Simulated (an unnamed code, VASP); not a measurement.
**SrCoN2 in VASP and in the unnamed code**

```
CELL_PARAMETERS angstrom
3.71512 0.00000 0.00000
0.00000 3.71512 0.00000
0.00000 0.00000 3.93877
ATOMIC_POSITIONS crystal
Sr 0.50000 0.50000 0.50000
Co 0.00000 0.00000 0.00000
N 0.50000 0.00000 0.00000
N 0.00000 0.50000 0.00000
```

Alike in both runs: functional PBE; k mesh 4 × 4 × 4; occupations gaussian, width 0.1 eV; collinear spin.

The unnamed code relaxed the structure, and its values are those at the end. VASP's run is a single point on that final structure, the one shown.

|  | VASP | unnamed code |
| --- | --- | --- |
| version | VASP 6.6.1 | unnamed code |
| potentials or method | VASP PAW PBE potentials, release 64 (Sr_sv, Co, N) | scalar-relativistic, plane waves, PAW |
| plane-wave cutoff (eV) | 520 | 420 |
| valence electrons in the cell | 29 | 37 |

The unnamed code gave:

| Property | Result |
| --- | --- |
| gap on the k mesh at the Fermi level (eV) | none |
| pressure (GPa) | -0.1 |
| net moment per atom (μB) | 0.52 |
| size of the moment on the site where the two differ most (μB) | 0.87 |

Problem. Which values does VASP return?

Solution. gap on the k mesh at the Fermi level (eV): none; pressure (GPa): -1.5; net moment per atom (μB): 0.18; size of the moment on the site where the two differ most (μB): 0.34.

The net moments are unlike, so the other rows may belong to different states. Site moments also hang on the region over which each program counts them. A gap of «none» marks a metal or a gap that the smearing closes. VASP's potentials hold 29 valence electrons a cell and the unnamed code's 37, so a difference there can come from the potentials and not from the codes.

The k mesh is coarse, so the values compare programs but aren't converged.

Run times:

- unnamed code: 23 s of wall time on 1 thread of an Intel Xeon Platinum 8488C (Sapphire Rapids), started by `dft run input.yaml --threads 1 --pin off --max-ram 2048MiB --backend cpu --events-out ev --progress --plain --runs-dir out`.

Each run was timed once on a host shared with other jobs, which can slow it. The unnamed code's time covers its whole relaxation, of 6 steps. The unnamed code was a development build. These times show the scale of the cost.
